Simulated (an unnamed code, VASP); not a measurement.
# AlGa3N4 in VASP and in the unnamed code

File POSCAR:

```
AlGa3N4
1.0
    5.0511976443      0.0000000000      0.0000000000
    0.0000000000      3.8794912601      0.0000000000
    0.0000000000      0.0000000000      4.4653444522
Al Ga N
1 3 4
Direct
    0.0000000000      0.0000000000      0.0000000000
    0.5000000000      0.5000000000      0.0000000000
    0.5000000000      0.0000000000      0.5000000000
    0.0000000000      0.5000000000      0.5000000000
    0.7553510553      0.7553510553      0.2446489447
    0.7553510553      0.2446489447      0.7553510553
    0.2446489447      0.7553510553      0.7553510553
    0.2446489447      0.2446489447      0.2446489447
```

INCAR.step1

```
SYSTEM = AlGa3N4
ALGO = Normal
EDIFF = 1E-4
ENCUT = 520
GGA = PE
ISMEAR = 0
LASPH = .True.
LCHARG = .False.
LREAL = .False.
LWAVE = .True.
NBANDS = 41
NELM = 80
PREC = Accurate
SIGMA = 0.05
```

File INCAR.step2:

```
SYSTEM = AlGa3N4
ALGO = Normal
EDIFF = 1E-6
ENCUT = 520
ISIF = 2
ISMEAR = 0
ISTART = 1
LASPH = .True.
LCHARG = .False.
LMIXTAU = .True.
LREAL = .False.
LWAVE = .False.
METAGGA = R2SCAN
NBANDS = 41
NELM = 80
PREC = Accurate
SIGMA = 0.05
```

The input KPOINTS:

```
k-points
0
Gamma
  6 6 6
  0 0 0
```

Input for the unnamed code:

```yaml
crystal:
  lattice:
    - [5.0511976443, 0.0, 0.0]
    - [0.0, 3.8794912601, 0.0]
    - [0.0, 0.0, 4.4653444522]
  atoms:
    - { symbol: Al, position: [0.0, 0.0, 0.0] }
    - { symbol: Ga, position: [0.5, 0.5, 0.0] }
    - { symbol: Ga, position: [0.5, 0.0, 0.5] }
    - { symbol: Ga, position: [0.0, 0.5, 0.5] }
    - { symbol: "N", position: [0.7553510553, 0.7553510553, 0.2446489447] }
    - { symbol: "N", position: [0.7553510553, 0.2446489447, 0.7553510553] }
    - { symbol: "N", position: [0.2446489447, 0.7553510553, 0.7553510553] }
    - { symbol: "N", position: [0.2446489447, 0.2446489447, 0.2446489447] }
basis:
  ecutwfc: 500
kpoints:
  mp_grid: { grid: [6, 6, 6] }
hamiltonian:
  xc: r2scan
scf:
  occupations: { method: gaussian, width: 0.05 }
output:
  forces: true
  stress: true
  eigenvalues: true
```

Change from the starting cell: strain +0.1312 x Voigt [1, -1, 0, 0, 0, 0], atoms carried along.

Alike in both runs: task single point; functional r2SCAN; k mesh 6 × 6 × 6; occupations gaussian, width 0.05 eV; no spin polarisation.

```csv
,VASP,unnamed code
version,VASP 6.6.1,unnamed code
potentials or method,"VASP PAW PBE potentials, release 64 (Al, Ga_d, N)","scalar-relativistic, plane waves, PAW"
plane-wave cutoff (eV),520,500
valence electrons in the cell,62,62
```

VASP gave:

| Quantity | Value |
| --- | --- |
| gap on the k mesh at the Fermi level (eV) | 2.18 |
| least direct gap on the mesh (eV) | 2.18 |
| pressure (GPa) | 0.5 |
| traceless stress, the component that is largest in VASP (GPa) | -24.70 |
| rms of the force components (eV/Å) | 0.085 |

**Question.** What did the unnamed code give for the same quantities?

**Answer.** gap on the k mesh at the Fermi level (eV): 2.18; least direct gap on the mesh (eV): 2.18; pressure (GPa): -0.2; traceless stress, the component that is largest in VASP (GPa): -24.94; rms of the force components (eV/Å): 0.082.

VASP's potentials were made for PBE, not for r2SCAN. Atom by atom the forces differ by 0.031 eV/Å (rms over components).

Run times:

- unnamed code: 19 s of wall time on 2 threads of an Arm Neoverse V2, started by `dft run input.yaml --threads 2 --pin off --max-ram 5120MiB --backend cpu --events-out ev --progress --plain --runs-dir out`.

Each run was timed once on a host shared with other jobs, which can slow it. A run may also have computed things that aren't shown. The unnamed code was a development build. These times show the scale of the cost.
